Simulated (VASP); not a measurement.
Input of a VASP 6.6.1 run:

File INCAR:

```
  PREC = Accurate
  ENCUT = 500
  EDIFF = 1E-7
  ISMEAR = -1
  SIGMA = 0.08
  LREAL = False
  LASPH = True
  NELM = 120
  ALGO = Normal
  ISIF = 3
  LWAVE = False
  LCHARG = False
  IBRION = 2
  NSW = 32
  EDIFFG = -0.005
  PSTRESS = 4000.0
  GGA_COMPAT = False
  NELMIN = 4
```

The input KPOINTS:

```
Automatic mesh
0
Gamma
  21 21 21
```

POSCAR

```
Pd
1.0
   -1.2927230692      1.2927230692      1.2927230692
    1.2927230692     -1.2927230692      1.2927230692
    1.2927230692      1.2927230692     -1.2927230692
Pd
1
Direct
    0.0000000000      0.0000000000      0.0000000000
```

Potentials or basis: VASP PAW LDA potentials, release 64 (Pd).

Run with:

```sh
$ cat potpaw_LDA.64/Pd/POTCAR > POTCAR
$ mpirun -np 1 vasp_std > vasp.out
```

(1) What does it give for the relaxed volume?

(2) What does it give for the space group after relaxing (to 0.1 Å)?

Results:

(1) 8.65 Å³/atom.

(2) Im-3m (No. 229).

Caveat: the cell is relaxed towards a set pressure, so the run minimises the enthalpy, not the energy.

Run time: the LDA cell relaxation behind this took 17 s of wall time on one MPI rank of Intel Xeon (Emerald Rapids). The host was shared, so the time is rough.
